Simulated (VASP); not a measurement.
**W3N4: single point with PBEsol**

The system is W3N4.

```
W N
1.0
     4.18022    0.00000    0.00000
     0.00000    4.18022    0.00000
     0.00000    0.00000    4.03391
W N
3 4
Direct
  0.50000 0.50000 0.00000
  0.00000 0.50000 0.50000
  0.50000 0.00000 0.50000
  0.50000 0.50000 0.50000
  0.50000 0.00000 0.00000
  0.00000 0.50000 0.00000
  0.00000 0.00000 0.50000
```

This cell differs from its parent crystal: engineering shear strain xz +0.0000, normal strain along z -0.0350.

```yaml
Program: VASP 6.6.1
Task: single point
Functional: PBEsol
Potentials_or_basis: VASP PAW PBE potentials, release 64 (W_sv, N)
Cutoff: 600 eV
k_mesh: 10 × 10 × 10
Occupations: gaussian, width 0.15 eV
Spin: no spin polarisation
Dipole_correction: no
Further_INCAR_settings: ALGO = Normal; EDIFF = 1e-06; NBANDS = 40
```

```yaml
Pressure: 17.1 GPa
Band_gap_on_the_k_mesh: zero (bands 31 and 32 overlap by 2.95 eV)
```

Stress tensor (GPa, compression positive):
```
 6.96  0.00  0.00
 0.00  6.96  0.00
 0.00  0.00 37.30
```

Levels at points of the mesh, in eV from the Fermi level:
```
           k point  band 28  band 29  band 30  band 31  band 32  band 33  band 34  band 35
(0.00, 0.00, 0.00)    -3.33    -2.19    -2.19    -1.99    -0.87    -0.87    -0.76    -0.48
(0.50, 0.00, 0.00)    -3.56    -3.51    -1.70    -0.15    -0.07    -0.02     0.07     0.11
(0.50, 0.50, 0.00)    -1.70    -0.66     0.20     0.32     0.36     0.36     1.32     1.32
(0.00, 0.00, 0.50)    -3.57    -3.34    -1.84    -0.06     0.38     0.38     0.69     0.69
(0.50, 0.00, 0.50)    -1.39    -0.47     0.41     0.56     0.61     0.97     1.47     1.53
(0.50, 0.50, 0.50)    -2.53     1.20     1.20     1.49     1.86     1.86     1.99     2.58
```

Run time: 5.1 min on 1 thread of Oxide Virtual Turin-like Processor (shared host), peak memory 0.4 GiB.

Caveat: the cell differs from its parent crystal (engineering shear strain xz +0.0000, normal strain along z -0.0350); the stress differs along the axes, from 7 to 37 GPa; the PAW data sets were made with another functional, which shifts forces and pressure a little; spin-orbit coupling is left out, which moves the levels of the heavy elements.
